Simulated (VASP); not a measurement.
# LuTi3F (P6/mmm) in VASP: single point with PBE

Aim: the single point of LuTi3F with PBE.

All numbers are computed with VASP 6.6.1; they aren't measurements. Logs are shortened: lines on timing, memory, paths and dates and some standing lists are left out, and cuts for length are marked.

### Step 1. The cell of the first run

The structure is hexagonal, space group P6/mmm (No. 191). The conventional cell has a = 4.159 Å, b = 4.159 Å, c = 5.524 Å, α = 90.00°, β = 90.00°, γ = 120.00°. Within 3.6 Å of Lu (site symmetry 6/mmm) lie 2 F at 2.76 Å and 12 Ti at 3.46 Å. Within 2.8 Å of Ti (site symmetry mmm) lie 4 Ti at 2.08 Å and 2 F at 2.08 Å. Within 2.8 Å of F (site symmetry 6/mmm) lie 6 Ti at 2.08 Å and 2 Lu at 2.76 Å.

The cell was generated, and may not be a known phase.

### Step 2. Single point, PBE, collinear spin

The input, INCAR:

```
SYSTEM = LuTi3F
  PREC = Accurate
  ENCUT = 600
  EDIFF = 1E-6
  ISMEAR = 0
  SIGMA = 0.1
  LREAL = .FALSE.
  LASPH = .TRUE.
  NELM = 200
  ALGO = Normal
  ISIF = 2
  LWAVE = .FALSE.
  LCHARG = .FALSE.
  ISPIN = 2
  MAGMOM = 0 1 -1 -1 0
  LORBIT = 11
  LMAXMIX = 4
  GGA = PE
  NBANDS = 46
  GGA_COMPAT = .FALSE.
```

The input, KPOINTS:

```
Automatic mesh
0
G
  6 6 4
  0 0 0
```

The input, POSCAR:

```
LuTi3F
1.0
    4.1586356300      0.0000000000      0.0000000000
   -2.0793178200      3.6014841000      0.0000000000
    0.0000000000      0.0000000000      5.5237415800
Lu Ti F
1 3 1
Direct
    0.0000000000      0.0000000000      0.0000000000
    0.5000000000      0.0000000000      0.5000000000
    0.0000000000      0.5000000000      0.5000000000
    0.5000000000      0.5000000000      0.5000000000
    0.0000000000      0.0000000000      0.5000000000
```

Potentials or basis: VASP PAW PBE potentials, release 64 (Lu, Ti_sv, F).

Launch:

```
cat potpaw_PBE.64/Lu/POTCAR potpaw_PBE.64/Ti_sv/POTCAR potpaw_PBE.64/F/POTCAR > POTCAR
mpirun -np 1 vasp_std > vasp.out
```

OUTCAR:

```text
SYSTEM = LuTi3F
   PREC = Accurate
   ENCUT = 600
   EDIFF = 1E-6
   ISMEAR = 0
   LREAL = .FALSE.
   LASPH = .TRUE.
   NELM = 200
   ISIF = 2
   ISPIN = 2
   LORBIT = 11
   GGA = PE

 ion  position               nearest neighbor table
   1  0.000  0.000  0.000-   5 2.76   5 2.76
   2  0.500  0.000  0.500-   3 2.08   3 2.08   5 2.08   5 2.08   4 2.08   4 2.08
   3  0.000  0.500  0.500-   2 2.08   2 2.08   4 2.08   4 2.08   5 2.08   5 2.08
   4  0.500  0.500  0.500-   5 2.08   5 2.08   3 2.08   3 2.08   2 2.08   2 2.08
   5  0.000  0.000  0.500-   4 2.08   4 2.08   2 2.08   2 2.08   3 2.08   3 2.08   1 2.76   1 2.76

  LATTYP: Found a hexagonal cell.
 ALAT       =     4.1586356300
 C/A-ratio  =     1.3282581287

  Lattice vectors:

 A1 = (   4.1586356300,   0.0000000000,   0.0000000000)
 A2 = (  -2.0793178200,   3.6014841000,   0.0000000000)
 A3 = (   0.0000000000,   0.0000000000,   5.5237415800)

Analysis of symmetry for initial positions (statically):
=====================================================================
 Subroutine PRICEL returns:
 Original cell was already a primitive cell.

 Routine SETGRP: Setting up the symmetry group for a
 hexagonal supercell.

 Subroutine GETGRP returns: Found 24 space group operations
 (whereof 24 operations were pure point group operations)
 out of a pool of 24 trial point group operations.

The static configuration has the point symmetry D_6h.

Analysis of symmetry for dynamics (positions and initial velocities):
=====================================================================
 Subroutine PRICEL returns:
 Original cell was already a primitive cell.

 Routine SETGRP: Setting up the symmetry group for a
 hexagonal supercell.

 Subroutine GETGRP returns: Found 24 space group operations
 (whereof 24 operations were pure point group operations)
 out of a pool of 24 trial point group operations.

The dynamic configuration has the point symmetry D_6h.

Analysis of structural, dynamic, and magnetic symmetry:
=====================================================================
 Subroutine PRICEL returns:
 Original cell was already a primitive cell.

 Routine SETGRP: Setting up the symmetry group for a
 hexagonal supercell.

 Subroutine GETGRP returns: Found  8 space group operations
 (whereof  8 operations were pure point group operations)
 out of a pool of 24 trial point group operations.

The overall configuration has the point symmetry D_2h.

 Subroutine INISYM returns: Found  8 space group operations
 (whereof  8 operations are pure point group operations),
 and found     1 'primitive' translations

----------------------------------------------------------------------------------------

                                     Primitive cell

  volume of cell :      82.7305

  direct lattice vectors                    reciprocal lattice vectors
     4.158635630  0.000000000  0.000000000     0.240463481  0.138831656  0.000000000
    -2.079317820  3.601484100  0.000000000     0.000000000  0.277663311  0.000000000
     0.000000000  0.000000000  5.523741580     0.000000000  0.000000000  0.181036710

  length of vectors
     4.158635630  4.158635632  5.523741580     0.277663311  0.277663311  0.181036710

  position of ions in fractional coordinates (direct lattice)
     0.000000000  0.000000000  0.000000000
     0.500000000  0.000000000  0.500000000
     1.000000000  0.500000000  0.500000000
     0.500000000  0.500000000  0.500000000
     0.000000000  0.000000000  0.500000000

  ion indices of the primitive-cell ions
   primitive index   ion index
                 1           1
                 2           2
                 3           3
                 4           4
                 5           5

----------------------------------------------------------------------------------------

 KPOINTS: Automatic mesh

Automatic generation of k-mesh.
 Grid dimensions read from file:
 generate k-points for:    6    6    4

 Generating k-lattice:

  Cartesian coordinates                     Fractional coordinates (reciprocal lattice)
     0.040077247  0.023138609  0.000000000     0.166666667  0.000000000  0.000000000
     0.000000000  0.046277219  0.000000000     0.000000000  0.166666667  0.000000000
     0.000000000  0.000000000  0.045259177     0.000000000  0.000000000  0.250000000

  Length of vectors
     0.046277219  0.046277219  0.045259177

  Shift w.r.t. Gamma in fractional coordinates (k-lattice)
     0.000000000  0.000000000  0.000000000

 Subroutine IBZKPT returns following result:
 ===========================================

 Found     39 irreducible k-points:

 Following reciprocal coordinates:
            Coordinates               Weight
  0.000000  0.000000  0.000000      1.000000
  0.166667 -0.000000  0.000000      4.000000
  0.000000  0.166667  0.000000      2.000000
  0.333333 -0.000000  0.000000      4.000000
  0.000000  0.333333  0.000000      2.000000
  0.500000 -0.000000  0.000000      2.000000
[... 16 lines left out ...]
  0.333333  0.166667  0.250000      8.000000
 -0.166667  0.500000  0.250000      8.000000
 [... further k-points ...]
   k-points           NKPTS =     39   k-points in BZ     NKDIM =     39   number of bands    NBANDS=     46
   number of dos      NEDOS =    301   number of ions     NIONS =      5
   total plane-waves  NPLWV =  62208
   dimension x,y,z NGX =    36 NGY =   36 NGZ =   48
   dimension x,y,z NGXF=    72 NGYF=   72 NGZF=   96
   ions per type =               1   3   1
   NGX,Y,Z   is equivalent  to a cutoff of  14.39, 14.39, 14.45 a.u.
   NGXF,Y,Z  is equivalent  to a cutoff of  28.78, 28.78, 28.89 a.u.
 SYSTEM =  LuTi3F
   PREC   = accura    normal or accurate (medium, high low for compatibility)
   ISTART =      0    job   : 0-new  1-cont  2-samecut
   ICHARG =      2    charge: 1-file 2-atom 10-const
   ISPIN  =      2    spin polarized calculation?
   LNONCOLLINEAR =      F non collinear calculations
   LSORBIT =      F    spin-orbit coupling
   LASPH  =      T    aspherical Exc in radial PAW
   ENCUT  =  600.0 eV  44.10 Ry    6.64 a.u.   8.31  8.31 11.03*2*pi/ulx,y,z
   NELM   =    200;   NELMIN=  2; NELMDL= -5     # of ELM steps
   EDIFF  = 0.1E-05   stopping-criterion for ELM
   LREAL  =      F    real-space projection
   EDIFFG = 0.1E-04   stopping-criterion for IOM
   NSW    =      0    number of steps for IOM
   IBRION =     -1    ionic relax: 0-MD 1-quasi-New 2-CG
   NFREE  =      0    steps in history (QN), initial steepest desc. (CG)
   ISIF   =      2    stress and relaxation
   ISYM   =      2    0-nonsym 1-usesym 2-fastsym
   POTIM  = 0.5000    time-step for ionic-motion
   TEBEG  =    0.0;   TEEND  =   0.0 temperature during run
   PSTRESS=    0.0 pullay stress
   NELECT =      68.0000    total number of electrons
   NUPDOWN=      -1.0000    fix difference up-down
   EMIN   =  10.00;   EMAX   =-10.00  energy-range for DOS
   EFERMI =   0.00;   METHOD = LEGACY
   ISMEAR =     0;   SIGMA  =   0.10  broadening in eV -4-tet -1-fermi 0-gaus
   EFERMI_NEDOS =   21; number of points for ismear=-14 and -15
   IALGO  =     38    algorithm
   IMIX   =      4    mixing-type and parameters
     AMIX     =   0.40;   BMIX     =  1.00
     AMIX_MAG =   1.60;   BMIX_MAG =  1.00
  volume/ion in A,a.u.               =      16.55       111.66
  Fermi-wavevector in a.u.,A,eV,Ry     =   1.533519  2.897931 31.996566  2.351681
  Thomas-Fermi vector in A             =   2.640575
   LORBIT       =     11    0 simple, 1 ext, 2 COOP (PROOUT), +10 PAW based schemes
   GGA     = PE    functional components
   LHFCALC =     F    Hartree Fock is set to
   AEXX    =    0.0000 exact exchange contribution
   IVDW    =     0    specifies the selected vdW correction
   LEPSILON=     F    determine dielectric tensor
   LRPA    =     F    only Hartree local field effects (RPA)
 spin polarized calculation
 Gauss-broadening in eV      SIGMA  =   0.10
  energy-cutoff  :      600.00
  volume of cell :       82.73
 maximum number of plane-waves:      2806
 NGX is ok and might be reduce to    36

 number of electron      68.0000006 magnetization      -0.0002257

 number of electron      68.0000006 magnetization       0.0000698

 Free energy of the ion-electron system (eV)
  ---------------------------------------------------
  ext. energy  EPLUGINS =         0.00000000
  ---------------------------------------------------
  free energy    TOTEN  =       -24.09064861 eV

  energy without entropy =      -24.06839058  energy(sigma->0) =      -24.07951959

 E-fermi :   6.6844     XC(G=0): -11.1584

 val. band max:        6.6237805183   @ k =   0.0000   0.3333   0.5000
 cond. band min:       6.6899003618   @ k =  -0.1667   0.5000   0.5000
 fundamental gap:      0.0661198435
 Fermi energy:         6.6844387293

 spin component 1

 k-point     1 :       0.0000    0.0000    0.0000
  band No.  band energies     occupation
      1     -50.3131      1.00000
      2     -50.2720      1.00000
      3     -48.5116      1.00000
      4     -48.5115      1.00000
      5     -29.3335      1.00000
      6     -27.4127      1.00000
[... 38 lines left out ...]
     45      12.0806      0.00000
     46      12.0807      0.00000

 k-point     2 :       0.1667   -0.0000    0.0000
  band No.  band energies     occupation
      1     -50.3098      1.00000
      2     -50.1843      1.00000
      3     -48.6343      1.00000
      4     -48.5153      1.00000
      5     -29.0435      1.00000
      6     -27.4576      1.00000
[... 1070 lines left out ...]
 k-point    24 :      -0.1667    0.5000    0.2500
  band No.  band energies     occupation
      1     -50.3080      1.00000
      2     -49.7431      1.00000
      3     -49.1673      1.00000
      4     -48.5305      1.00000
      5     -28.0175      1.00000
      6     -27.2069      1.00000
[... 38 lines left out ...]
     45      10.9285      0.00000
     46      11.5932      0.00000

 [... further k-points ...]

 spin component 2

 k-point     1 :       0.0000    0.0000    0.0000
  band No.  band energies     occupation
      1     -50.3131      1.00000
      2     -50.2720      1.00000
      3     -48.5116      1.00000
      4     -48.5116      1.00000
      5     -29.3336      1.00000
      6     -27.4127      1.00000
[... 38 lines left out ...]
     45      12.0806      0.00000
     46      12.0807      0.00000

 k-point     2 :       0.1667   -0.0000    0.0000
  band No.  band energies     occupation
      1     -50.3098      1.00000
      2     -50.1844      1.00000
      3     -48.6344      1.00000
      4     -48.5153      1.00000
      5     -29.0435      1.00000
      6     -27.4577      1.00000
[... 1070 lines left out ...]
 k-point    24 :      -0.1667    0.5000    0.2500
  band No.  band energies     occupation
      1     -50.3080      1.00000
      2     -49.7432      1.00000
      3     -49.1673      1.00000
      4     -48.5306      1.00000
      5     -28.0176      1.00000
      6     -27.2070      1.00000
[... 38 lines left out ...]
     45      10.9285      0.00000
     46      11.6054      0.00000

 [... further k-points ...]

------------------------ aborting loop because EDIFF is reached ----------------------------------------

  FORCE on cell =-STRESS in cart. coord.  units (eV):
  Direction    XX          YY          ZZ          XY          YZ          ZX
  --------------------------------------------------------------------------------------
  -------------------------------------------------------------------------------------
  Total       29.3034218     29.3020650     -1.3478073     -0.0000000      0.0000000      0.0000000
  in kB      567.4965085    567.4702334    -26.1019316     -0.0000008      0.0000000      0.0000000
  external PRESSURE =     369.6216034 kB  Pullay stress =       0.0000000 kB

 VOLUME and BASIS-vectors are now :
 -----------------------------------------------------------------------------
  energy-cutoff  :      600.00
  volume of cell :       82.73
      direct lattice vectors                 reciprocal lattice vectors
     4.158635630  0.000000000  0.000000000     0.240463481  0.138831656  0.000000000
    -2.079317820  3.601484100  0.000000000     0.000000000  0.277663311  0.000000000
     0.000000000  0.000000000  5.523741580     0.000000000  0.000000000  0.181036710

 POSITION                                       TOTAL-FORCE (eV/Angst)
 -----------------------------------------------------------------------------------
      0.00000      0.00000      0.00000        -0.000000      0.000000      0.000000
      2.07932      0.00000      2.76187         0.000000      0.000000      0.000000
     -1.03966      1.80074      2.76187         0.000000      0.000000      0.000000
      1.03966      1.80074      2.76187        -0.000000      0.000000      0.000000
      0.00000      0.00000      2.76187         0.000000      0.000000      0.000000
 -----------------------------------------------------------------------------------
    total drift:                                0.000000      0.000000      0.000000

  FREE ENERGIE OF THE ION-ELECTRON SYSTEM (eV)
  ---------------------------------------------------
  free  energy   TOTEN  =       -24.0906486083 eV

  energy  without entropy=      -24.0683905782  energy(sigma->0) =      -24.07951959

 total charge

# of ion       s       p       d       f       tot
--------------------------------------------------
    1        2.322   6.013   0.650  13.971  22.957
    2        2.221   6.138   2.890   0.000  11.249
    3        2.221   6.138   2.890   0.000  11.249
    4        2.221   6.138   2.890   0.000  11.249
    5        1.741   4.435   0.000   0.000   6.176
--------------------------------------------------
tot         10.727  28.862   9.319  13.971  62.879

 magnetization (x)

# of ion       s       p       d       f       tot
--------------------------------------------------
    1        0.000   0.000   0.000   0.000   0.000
    2        0.000   0.000   0.000   0.000   0.000
    3        0.000  -0.000  -0.000   0.000  -0.000
    4        0.000  -0.000  -0.000   0.000  -0.000
    5        0.000   0.000   0.000   0.000   0.000
--------------------------------------------------
tot          0.000   0.000   0.000   0.000   0.000
```

Wall time 13 min (1 thread of Intel Xeon 8259CL, shared host); peak memory 0.49 GiB.

What came out:

```yaml
Free_energy: -24.0906 eV
Pressure: 37.0 GPa
Band_gap_on_the_k_mesh: zero (filled and empty bands overlap)
Net_moment: 0.00 μB per cell
Valence_electrons_inside_the_program's_atomic_spheres: Lu 22.96; Ti 11.25; F 6.18
```

Levels at points of the mesh, in eV from the Fermi level:
Spin up:
```
           k point  band 31  band 32  band 33  band 34  band 35  band 36  band 37  band 38
(0.00, 0.00, 0.00)    -2.16    -2.16    -1.50    -1.50     0.76     0.93     1.21     1.35
(0.50, 0.00, 0.00)    -1.78    -1.06    -0.18     0.34     0.70     1.07     1.97     2.14
(0.00, 0.50, 0.00)    -1.78    -1.06    -0.18     0.34     0.70     1.07     1.97     2.14
(0.00, 0.00, 0.50)    -2.44    -2.15    -2.15    -1.07    -1.07     1.22     1.93     1.93
(0.50, 0.00, 0.50)    -1.16    -0.97     0.43     0.59     0.70     1.29     1.36     1.79
(0.00, 0.50, 0.50)    -1.16    -0.97     0.43     0.59     0.70     1.29     1.36     1.79
```
Spin down:
| k point | band 32 | band 33 | band 34 | band 35 | band 36 | band 37 |
| --- | --- | --- | --- | --- | --- | --- |
| (0.00, 0.00, 0.00) | -2.16 | -1.50 | -1.50 | 0.76 | 0.93 | 1.21 |
| (0.50, 0.00, 0.00) | -1.06 | -0.18 | 0.34 | 0.70 | 1.07 | 1.97 |
| (0.00, 0.50, 0.00) | -1.06 | -0.18 | 0.34 | 0.70 | 1.07 | 1.97 |
| (0.00, 0.00, 0.50) | -2.15 | -2.15 | -1.07 | -1.07 | 1.22 | 1.93 |
| (0.50, 0.00, 0.50) | -0.97 | 0.43 | 0.59 | 0.70 | 1.29 | 1.36 |
| (0.00, 0.50, 0.50) | -0.97 | 0.43 | 0.59 | 0.70 | 1.29 | 1.36 |

Caveat: atoms lie so close that the PAW spheres overlap strongly, which falsifies energies and pressures; the stress differs along the axes, from -3 to 57 GPa; spin-orbit coupling is left out, which moves the levels of the heavy elements.

The gap in the log of VASP goes by the Fermi energy; the results here count the filled bands.